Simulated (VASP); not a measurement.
# PbO (P4/nmm) in VASP: notebook

PbO is run at these levels: LDA; tasks: electric field gradients.

Everything below comes from runs of VASP 6.6.1. Logs are shortened: lines on timing, memory, paths and dates and some standing lists are left out, and cuts for length are marked.

## Step 1: The cell of the first run

The structure is tetragonal, space group P4/nmm (No. 129). Conventional cell: a = 3.974 Å, b = 3.974 Å, c = 4.922 Å, α = 90.00°, β = 90.00°, γ = 90.00°. Within 3.0 Å of Pb (site symmetry 4mm) lie 4 O at 2.30 Å. Within 3.0 Å of O (site symmetry -4m2) lie 4 Pb at 2.30 Å and 4 O at 2.81 Å.

## Step 2: Electric field gradients, LDA (zz strain of -2 %)

The input, INCAR:

```
SYSTEM = PbO
  PREC = Accurate
  ENCUT = 1000
  EDIFF = 1E-8
  ISMEAR = -1
  SIGMA = 0.03
  LREAL = .False.
  LASPH = .True.
  NELM = 120
  ALGO = Normal
  ISIF = 2
  LWAVE = .False.
  LCHARG = .False.
  LEFG = .True.
  NBANDS = 28
  GGA_COMPAT = .False.
```

The input, KPOINTS:

```
Automatic mesh
0
Gamma
  7 7 6
  0 0 0
```

The input, POSCAR:

```
PbO
1.0
    3.9744000000      0.0000000000      0.0000000000
    0.0000000000      3.9744000000      0.0000000000
    0.0000000000      0.0000000000      4.9215600000
Pb O
2 2
Direct
    0.0000000000      0.5000000000      0.2351000000
    0.5000000000      0.0000000000      0.7649000000
    0.0000000000      0.0000000000      0.0000000000
    0.5000000000      0.5000000000      0.0000000000
```

Potentials or basis: VASP PAW LDA potentials, release 64 (Pb_d, O_h).

The run is started by

```
cat potpaw_LDA.64/Pb_d/POTCAR potpaw_LDA.64/O_h/POTCAR > POTCAR
mpirun -np 1 vasp_std > vasp.out
```

OUTCAR:

```text
SYSTEM = PbO
   PREC = Accurate
   ENCUT = 1000
   EDIFF = 1E-8
   ISMEAR = -1
   LREAL = .False.
   LASPH = .True.
   NELM = 120
   ISIF = 2

 ion  position               nearest neighbor table
   1  0.000  0.500  0.235-   3 2.30   4 2.30   3 2.30   4 2.30   2 3.64   2 3.64   2 3.64   2 3.64
                             2 3.83   2 3.83   2 3.83   2 3.83
   2  0.500  0.000  0.765-   3 2.30   4 2.30   4 2.30   3 2.30   1 3.64   1 3.64   1 3.64   1 3.64
                             1 3.83   1 3.83   1 3.83   1 3.83
   3  0.000  0.000  0.000-   1 2.30   2 2.30   1 2.30   2 2.30
   4  0.500  0.500  0.000-   1 2.30   2 2.30   2 2.30   1 2.30

  LATTYP: Found a simple tetragonal cell.
 ALAT       =     3.9744000000
 C/A-ratio  =     1.2383152174

  Lattice vectors:

 A1 = (   3.9744000000,   0.0000000000,   0.0000000000)
 A2 = (   0.0000000000,   3.9744000000,   0.0000000000)
 A3 = (   0.0000000000,   0.0000000000,   4.9215600000)

Analysis of symmetry for initial positions (statically):
=====================================================================
 Subroutine PRICEL returns:
 Original cell was already a primitive cell.

 Routine SETGRP: Setting up the symmetry group for a
 simple tetragonal supercell.

 Subroutine GETGRP returns: Found 16 space group operations
 (whereof  8 operations were pure point group operations)
 out of a pool of 16 trial point group operations.

The static configuration has the point symmetry D_2d.
 The point group associated with its full space group is D_4h.

Analysis of symmetry for dynamics (positions and initial velocities):
=====================================================================
 Subroutine PRICEL returns:
 Original cell was already a primitive cell.

 Routine SETGRP: Setting up the symmetry group for a
 simple tetragonal supercell.

 Subroutine GETGRP returns: Found 16 space group operations
 (whereof  8 operations were pure point group operations)
 out of a pool of 16 trial point group operations.

The dynamic configuration has the point symmetry D_2d.
 The point group associated with its full space group is D_4h.

 Subroutine INISYM returns: Found 16 space group operations
 (whereof  8 operations are pure point group operations),
 and found     1 'primitive' translations

----------------------------------------------------------------------------------------

                                     Primitive cell

  volume of cell :      77.7402

  direct lattice vectors                    reciprocal lattice vectors
     3.974400000  0.000000000  0.000000000     0.251610306  0.000000000  0.000000000
     0.000000000  3.974400000  0.000000000     0.000000000  0.251610306  0.000000000
     0.000000000  0.000000000  4.921560000     0.000000000  0.000000000  0.203187607

  length of vectors
     3.974400000  3.974400000  4.921560000     0.251610306  0.251610306  0.203187607

  position of ions in fractional coordinates (direct lattice)
     0.000000000  0.500000000  0.235100000
     0.500000000  0.000000000  0.764900000
     0.000000000  0.000000000  0.000000000
     0.500000000  0.500000000  0.000000000

  ion indices of the primitive-cell ions
   primitive index   ion index
                 1           1
                 2           2
                 3           3
                 4           4

----------------------------------------------------------------------------------------

 KPOINTS: Automatic mesh

Automatic generation of k-mesh.
 Grid dimensions read from file:
 generate k-points for:    7    7    6

 Generating k-lattice:

  Cartesian coordinates                     Fractional coordinates (reciprocal lattice)
     0.035944329  0.000000000  0.000000000     0.142857143  0.000000000  0.000000000
     0.000000000  0.035944329  0.000000000     0.000000000  0.142857143  0.000000000
     0.000000000  0.000000000  0.033864601     0.000000000  0.000000000  0.166666667

  Length of vectors
     0.035944329  0.035944329  0.033864601

  Shift w.r.t. Gamma in fractional coordinates (k-lattice)
     0.000000000  0.000000000  0.000000000

 Subroutine IBZKPT returns following result:
 ===========================================

 Found     40 irreducible k-points:

 Following reciprocal coordinates:
            Coordinates               Weight
  0.000000  0.000000  0.000000      1.000000
  0.142857  0.000000  0.000000      4.000000
  0.285714  0.000000  0.000000      4.000000
  0.428571  0.000000  0.000000      4.000000
  0.142857  0.142857  0.000000      4.000000
  0.285714  0.142857  0.000000      8.000000
[... 16 lines left out ...]
  0.285714  0.000000  0.333333      8.000000
  0.428571  0.000000  0.333333      8.000000
 [... further k-points ...]
   k-points           NKPTS =     40   k-points in BZ     NKDIM =     40   number of bands    NBANDS=     28
   number of dos      NEDOS =    301   number of ions     NIONS =      4
   total plane-waves  NPLWV =  95256
   dimension x,y,z NGX =    42 NGY =   42 NGZ =   54
   dimension x,y,z NGXF=    84 NGYF=   84 NGZF=  108
   ions per type =               2   2
   NGX,Y,Z   is equivalent  to a cutoff of  17.57, 17.57, 18.24 a.u.
   NGXF,Y,Z  is equivalent  to a cutoff of  35.14, 35.14, 36.48 a.u.
 SYSTEM =  PbO
   PREC   = accura    normal or accurate (medium, high low for compatibility)
   ISTART =      0    job   : 0-new  1-cont  2-samecut
   ICHARG =      2    charge: 1-file 2-atom 10-const
   ISPIN  =      1    spin polarized calculation?
   LNONCOLLINEAR =      F non collinear calculations
   LSORBIT =      F    spin-orbit coupling
   LASPH  =      T    aspherical Exc in radial PAW
   ENCUT  = 1000.0 eV  73.50 Ry    8.57 a.u.  10.25 10.25 12.69*2*pi/ulx,y,z
   NELM   =    120;   NELMIN=  2; NELMDL= -5     # of ELM steps
   EDIFF  = 0.1E-07   stopping-criterion for ELM
   LREAL  =      F    real-space projection
   EDIFFG = 0.1E-06   stopping-criterion for IOM
   NSW    =      0    number of steps for IOM
   IBRION =     -1    ionic relax: 0-MD 1-quasi-New 2-CG
   NFREE  =      0    steps in history (QN), initial steepest desc. (CG)
   ISIF   =      2    stress and relaxation
   ISYM   =      2    0-nonsym 1-usesym 2-fastsym
   POTIM  = 0.5000    time-step for ionic-motion
   TEBEG  =    0.0;   TEEND  =   0.0 temperature during run
   PSTRESS=    0.0 pullay stress
   NELECT =      40.0000    total number of electrons
   NUPDOWN=      -1.0000    fix difference up-down
   EMIN   =  10.00;   EMAX   =-10.00  energy-range for DOS
   EFERMI =   0.00;   METHOD = LEGACY
   ISMEAR =    -1;   SIGMA  =   0.03  broadening in eV -4-tet -1-fermi 0-gaus
   EFERMI_NEDOS =   21; number of points for ismear=-14 and -15
   IALGO  =     38    algorithm
   IMIX   =      4    mixing-type and parameters
     AMIX     =   0.40;   BMIX     =  1.00
     AMIX_MAG =   1.60;   BMIX_MAG =  1.00
  volume/ion in A,a.u.               =      19.44       131.15
  Fermi-wavevector in a.u.,A,eV,Ry     =   1.311836  2.479010 23.414449  1.720913
  Thomas-Fermi vector in A             =   2.442270
   LORBIT       =      0    0 simple, 1 ext, 2 COOP (PROOUT), +10 PAW based schemes
   GGA     = CA    functional components
   LHFCALC =     F    Hartree Fock is set to
   AEXX    =    0.0000 exact exchange contribution
   IVDW    =     0    specifies the selected vdW correction
   LEPSILON=     F    determine dielectric tensor
   LRPA    =     F    only Hartree local field effects (RPA)
 non-spin polarized calculation
  energy-cutoff  :     1000.00
  volume of cell :       77.74
 maximum number of plane-waves:      5622
 NGX is ok and might be reduce to    42

 number of electron      40.0000001 magnetization

 Free energy of the ion-electron system (eV)
  ---------------------------------------------------
  ext. energy  EPLUGINS =         0.00000000
  ---------------------------------------------------
  free energy    TOTEN  =       -24.41105827 eV

  energy without entropy =      -24.41105827  energy(sigma->0) =      -24.41105827

 E-fermi :   5.8668     XC(G=0): -10.4076

 val. band max:        5.2547887466   @ k =   0.1429   0.0000   0.0000
 cond. band min:       6.7177068338   @ k =   0.4286   0.4286   0.0000
 fundamental gap:      1.4629180872
 Fermi energy:         5.8668311036

 k-point     1 :       0.0000    0.0000    0.0000
  band No.  band energies     occupation
      1     -13.0935      2.00000
      2     -12.5567      2.00000
      3     -10.7151      2.00000
      4     -10.7151      2.00000
      5     -10.6409      2.00000
      6     -10.6128      2.00000
[... 20 lines left out ...]
     27      12.8072      0.00000
     28      13.2891      0.00000

 k-point     2 :       0.1429    0.0000    0.0000
  band No.  band energies     occupation
      1     -13.0463      2.00000
      2     -12.5680      2.00000
      3     -10.7044      2.00000
      4     -10.7003      2.00000
      5     -10.6244      2.00000
      6     -10.6006      2.00000
[... 20 lines left out ...]
     27      13.0452      0.00000
     28      14.5489      0.00000

 k-point     3 :       0.2857    0.0000    0.0000
  band No.  band energies     occupation
      1     -12.9298      2.00000
      2     -12.6082      2.00000
      3     -10.6751      2.00000
      4     -10.6608      2.00000
      5     -10.5771      2.00000
      6     -10.5722      2.00000
[... 20 lines left out ...]
     27      13.3777      0.00000
     28      16.5616      0.00000

 k-point     4 :       0.4286    0.0000    0.0000
  band No.  band energies     occupation
      1     -12.7968      2.00000
      2     -12.6850      2.00000
      3     -10.6350      2.00000
      4     -10.6143      2.00000
      5     -10.5939      2.00000
      6     -10.5779      2.00000
[... 578 lines left out ...]
     27      13.8824      0.00000
     28      14.7219      0.00000

 k-point    23 :       0.2857    0.0000    0.3333
  band No.  band energies     occupation
      1     -12.9271      2.00000
      2     -12.6065      2.00000
      3     -10.6792      2.00000
      4     -10.6305      2.00000
      5     -10.6008      2.00000
      6     -10.5824      2.00000
[... 20 lines left out ...]
     27      14.1925      0.00000
     28      16.1271      0.00000

 k-point    24 :       0.4286    0.0000    0.3333
  band No.  band energies     occupation
      1     -12.8043      2.00000
      2     -12.6920      2.00000
      3     -10.6708      2.00000
      4     -10.6445      2.00000
      5     -10.5983      2.00000
      6     -10.5761      2.00000
[... 20 lines left out ...]
     27      14.6165      0.00000
     28      15.3440      0.00000

 [... further k-points ...]

------------------------ aborting loop because EDIFF is reached ----------------------------------------

  FORCE on cell =-STRESS in cart. coord.  units (eV):
  Direction    XX          YY          ZZ          XY          YZ          ZX
  --------------------------------------------------------------------------------------
  -------------------------------------------------------------------------------------
  Total       -0.1815732     -0.1815732      0.3394248      0.0000000     -0.0000000      0.0000000
  in kB       -3.7421081     -3.7421081      6.9953300      0.0000000     -0.0000000      0.0000000
  external PRESSURE =      -0.1629621 kB  Pullay stress =       0.0000000 kB

 VOLUME and BASIS-vectors are now :
 -----------------------------------------------------------------------------
  energy-cutoff  :     1000.00
  volume of cell :       77.74
      direct lattice vectors                 reciprocal lattice vectors
     3.974400000  0.000000000  0.000000000     0.251610306  0.000000000  0.000000000
     0.000000000  3.974400000  0.000000000     0.000000000  0.251610306  0.000000000
     0.000000000  0.000000000  4.921560000     0.000000000  0.000000000  0.203187607

 POSITION                                       TOTAL-FORCE (eV/Angst)
 -----------------------------------------------------------------------------------
      0.00000      1.98720      1.15706         0.000000      0.000000      0.252070
      1.98720      0.00000      3.76450        -0.000000      0.000000     -0.252070
      0.00000      0.00000      0.00000        -0.000000      0.000000      0.000000
      1.98720      1.98720      0.00000         0.000000     -0.000000      0.000000
 -----------------------------------------------------------------------------------
    total drift:                                0.000000     -0.000000     -0.000000

  FREE ENERGIE OF THE ION-ELECTRON SYSTEM (eV)
  ---------------------------------------------------
  free  energy   TOTEN  =       -24.4110582717 eV

  energy  without entropy=      -24.4110582716  energy(sigma->0) =      -24.41105827

 Electric field gradients (V/A^2)
---------------------------------------------------------------------
 ion       V_xx      V_yy      V_zz      V_xy      V_xz      V_yz
---------------------------------------------------------------------
   1     108.923   108.923  -217.845     0.000     0.000    -0.000
   2     108.923   108.923  -217.845    -0.000     0.000     0.000
   3       3.760     3.760    -7.519    -0.000     0.000     0.000
   4       3.760     3.760    -7.519     0.000     0.000    -0.000
---------------------------------------------------------------------

 Electric field gradients after diagonalization (V/A^2)
 (convention: |V_zz| > |V_xx| > |V_yy|)
----------------------------------------------------------------------
 ion       V_xx      V_yy      V_zz     asymmetry (V_yy - V_xx)/ V_zz
----------------------------------------------------------------------
   1     108.923   108.923  -217.845       0.000
   2     108.923   108.923  -217.845       0.000
   3       3.760     3.760    -7.519       0.000
   4       3.760     3.760    -7.519       0.000
----------------------------------------------------------------------

           NMR quadrupolar parameters

 Cq : quadrupolar parameter    Cq=e*Q*V_zz/h
 eta: asymmetry parameters     (V_yy - V_xx)/ V_zz
 Q  : nuclear electric quadrupole moment in mb (millibarn)
----------------------------------------------------------------------
 ion       Cq(MHz)       eta       Q (mb)
----------------------------------------------------------------------
   1      -0.527       0.000       1.000
   2      -0.527       0.000       1.000
   3      -0.018       0.000       1.000
   4      -0.018       0.000       1.000
----------------------------------------------------------------------
```

Run time: 4.9 min. Hardware: 1 thread of Intel Xeon Platinum 8259CL at 2.50GHz (Skylake/Cascade Lake), shared host; peak memory 0.35 GiB.

Results:

```
Free energy                             : -24.4111 eV
Pressure                                : 0.0 GPa
Largest force                           : 0.252 eV/Å
Band gap on the k mesh                  : 1.46 eV (least direct gap 2.22 eV)
Largest electric field gradient by atom : Pb -217.8; O -7.5 V/Å²
```

Forces on the atoms (eV/Å):
```
Pb   0.000  0.000  0.252
Pb   0.000  0.000 -0.252
O    0.000  0.000  0.000
O    0.000  0.000  0.000
```

Levels at points of the mesh, in eV from the valence-band top:
```csv
k point,band 16,band 17,band 18,band 19,band 20,band 21,band 22,band 23,band 24,band 25
"(0.00, 0.00, 0.00)",-4.51,-1.84,-1.84,-1.78,-0.04,2.36,5.39,5.68,5.68,6.65
"(0.00, 0.00, 0.50)",-4.18,-1.87,-1.87,-1.83,-0.87,1.71,3.96,3.96,4.14,8.82
```

Electric field gradients, principal values (V/Å²):
```
atom    least   middle  greatest (by size)
1 Pb  108.923  108.923            -217.845
2 Pb  108.923  108.923            -217.845
 3 O    3.760    3.760              -7.519
 4 O    3.760    3.760              -7.519
```

Caveat: the cell differs from its parent crystal (zz strain of -2 %); without QUAD_EFG the Cq values of the log hold for a quadrupole moment of 1 mb, not for the nuclei; spin-orbit coupling is left out, which moves the levels of the heavy elements. A k mesh can miss the band edges.

(Continued in part 2 of 3.)
